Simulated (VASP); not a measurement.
# AlAs: single point with PBE

Crystal: AlAs.

```
CELL_PARAMETERS angstrom
5.72737 0.00000 0.00000
0.00000 2.86368 -2.86368
0.00000 8.59105 8.59105
ATOMIC_POSITIONS crystal
Al 0.00000 0.00000 0.33333
Al 0.50000 0.50000 0.50000
Al 0.00000 0.00000 0.66667
Al 0.50000 0.50000 0.83333
Al 0.00000 0.00000 0.00000
Al 0.50000 0.50000 0.16667
As 0.75000 0.00000 0.50000
As 0.25000 0.50000 0.66667
As 0.75000 0.00000 0.83333
As 0.25000 0.50000 0.00000
As 0.75000 0.00000 0.16667
As 0.25000 0.50000 0.33333
```

| Property | Result |
| --- | --- |
| Program | VASP 6.6.1 |
| Task | single point |
| Functional | PBE |
| Potentials or basis | VASP PAW PBE potentials, release 64 (Al, As) |
| Cutoff | 500 eV |
| k mesh | 5 × 7 × 3 |
| Occupations | gaussian, width 0.05 eV |
| Spin | no spin polarisation |

| Quantity | Value |
| --- | --- |
| Pressure | 0.2 GPa |
| Band gap on the k mesh | 1.49 eV |

Levels at points of the mesh, in eV from the valence-band top:
```csv
k point,band 20,band 21,band 22,band 23,band 24,band 25,band 26,band 27,band 28,band 29
"(0.00, 0.00, 0.00)",-0.33,-0.33,0.00,0.00,0.00,1.49,1.78,2.29,2.59,2.59
```

Run time: 2.9 min on 1 thread of AMD EPYC 7R43 64-Core Processor (Zen 3), with other jobs on the host, peak memory 0.39 GiB.

Caveat: an odd mesh through Γ misses points on the zone boundary, where band edges can lie.
